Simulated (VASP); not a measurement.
A run of VASP 6.6.1 is set up as follows.

Contents of INCAR:

```
PREC = Accurate ; ENCUT = 600
EDIFF = 1E-6 ; ISMEAR = 0
SIGMA = 0.02 ; LREAL = False
LASPH = True ; NELM = 60
ALGO = Normal ; ISIF = 3
LWAVE = False ; LCHARG = False
GGA = PE ; IVDW = 12
IBRION = 2 ; NSW = 80
EDIFFG = -0.01
```

The input KPOINTS:

```
Automatic mesh
0
Gamma
  12 12 10
```

The input POSCAR:

```
SnO2
1.0
    2.8036787683     -1.6187388436     -0.0061313399
    2.8036787683      1.6187388436     -0.0061313399
   -1.8600234419      0.0000000000      4.2984620210
Sn O
1 2
Direct
    0.0000000000      0.0000000000      0.0000000000
    0.7436102582      0.7436102582      0.2307888794
    0.2563897418      0.2563897418      0.7692111206
```

Potentials or basis: VASP PAW PBE potentials, release 64 (Sn_d, O).

The run is started by

```sh
$ cat potpaw_PBE.64/Sn_d/POTCAR potpaw_PBE.64/O/POTCAR > POTCAR
$ mpirun -np 1 vasp_std > vasp.out
```

Predict the relaxed volume.

12.88 Å³/atom.

Predict the dispersion energy per atom.

-0.203 eV.

Final structure:
```xyz
3
Lattice="2.8107 -1.6228 -0.0060 2.8107 1.6228 -0.0060 -1.8647 0.0000 4.2404" Properties=species:S:1:pos:R:3 pbc="T T T"
Sn    0.0000    0.0000    0.0000
O     3.7497    0.0000    0.9801
O     0.0070    0.0000    3.2482
```

Time and hardware: the PBE+D3(BJ) cell relaxation behind this (3 atoms in its input) took 49 min (wall time) on one MPI rank of Intel Xeon 8259CL. The host was shared, so the time is rough.
